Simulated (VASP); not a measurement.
BiS, 2 atoms in the cell. The structure is cubic, space group Fm-3m (No. 225). Conventional cell: a = 5.953 Å, b = 5.953 Å, c = 5.953 Å, α = 90.00°, β = 90.00°, γ = 90.00°. Within 3.9 Å of Bi (site symmetry m-3m) lie 6 S at 2.98 Å. Within 3.9 Å of S (site symmetry m-3m) lie 6 Bi at 2.98 Å. 

| Quantity | Value |
| --- | --- |
| Program | VASP 6.6.1 |
| Task | single point |
| Functional | PBE |
| Potentials or basis | VASP PAW PBE potentials, release 64 (Bi_d, S) |
| Cutoff | 500 eV |
| k mesh | 16 × 16 × 16 |
| Occupations | tetrahedron |
| Spin | no spin polarisation |
| Dipole correction | no |
| Further INCAR settings | ALGO = Normal; EDIFF = 1e-06; NBANDS = 18 |

Potentials or basis: VASP PAW PBE potentials, release 64 (Bi_d, S).

The run is started by

```console
$ cat potpaw_PBE.64/Bi_d/POTCAR potpaw_PBE.64/S/POTCAR > POTCAR
$ mpirun -np 1 vasp_std > vasp.out
```

Hardware: 1 thread of Intel(R) Xeon(R) Processor (Emerald Rapids), on a shared host.

Q: How long does it take, and how much memory?

A: Run time: 66 s on 1 thread of Intel(R) Xeon(R) Processor (Emerald Rapids), on a shared host, peak memory 0.26 GiB. Counts: scf iterations 12, k points 145.
